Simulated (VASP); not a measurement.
## Mg4Si: relaxation of the atoms with PBE

System: Mg4Si, a slab with vacuum.

```
Mg Si
1.0
     3.21007    0.00000    0.00000
    -1.60503    2.78000    0.00000
     0.00000    0.00000   23.21478
Mg Si
4 1
Direct
  0.66667 0.33333 0.17230
  0.33333 0.66667 0.28296
  0.66667 0.33333 0.39208
  0.33333 0.66667 0.50463
  0.00000 0.00000 0.58288
```

| Quantity | Value |
| --- | --- |
| Program | VASP 6.6.1 |
| Task | relaxation of the atoms |
| Functional | PBE |
| Potentials or basis | VASP PAW PBE potentials, release 64 (Mg, Si) |
| Cutoff | 520 eV |
| k mesh | 9 × 9 × 1 |
| Occupations | gaussian, width 0.1 eV |
| Spin | no spin polarisation |
| Dipole correction | yes |
| Atoms held fixed (from 0) | [0, 1, 2, 3] |
| Further INCAR settings | ALGO = Normal; EDIFF = 1e-06; IBRION = 2; EDIFFG = -0.025; NSW = 36 |
| Atoms held along some axes (from 0) | atom 4 along a and b |

```json
{
  "Energy gained by relaxing": "42.7 meV/atom",
  "Ionic steps": "5",
  "Band gap on the k mesh": "zero (bands 6 and 7 overlap by 0.18 eV)"
}
```

Step by step:
```csv
step,energy change (eV),largest force on free atoms (eV/Å),pressure (GPa)
1,0.0000,1.3032,0.24
2,-0.0730,1.0256,-0.11
3,-0.1977,0.3207,-0.98
4,-0.2131,0.0417,-1.29
5,-0.2133,0.0014,-1.34
```

Final structure:
```cif
data_structure
_symmetry_space_group_name_H-M 'P 1'
_symmetry_Int_Tables_number 1
_cell_length_a 3.2101
_cell_length_b 3.2101
_cell_length_c 23.2148
_cell_angle_alpha 90.000
_cell_angle_beta 90.000
_cell_angle_gamma 120.000
_cell_volume 207.17
loop_
_atom_site_label
_atom_site_type_symbol
_atom_site_fract_x
_atom_site_fract_y
_atom_site_fract_z
_atom_site_occupancy
Mg1 Mg 0.66667 0.33333 0.17230 1
Mg2 Mg 0.33333 0.66667 0.28296 1
Mg3 Mg 0.66667 0.33333 0.39208 1
Mg4 Mg 0.33333 0.66667 0.50463 1
Si1 Si 0.00000 0.00000 0.59798 1
```

Levels at points of the mesh, in eV from the Fermi level:
| k point | band 4 | band 5 | band 6 | band 7 | band 8 | band 9 |
| --- | --- | --- | --- | --- | --- | --- |
| (0.00, 0.00, 0.00) | -4.39 | -2.86 | -1.32 | 0.89 | 2.75 | 3.76 |

Run time: 2.7 min on 1 thread of Intel Xeon 8481C, on a shared host, peak memory 0.32 GiB.
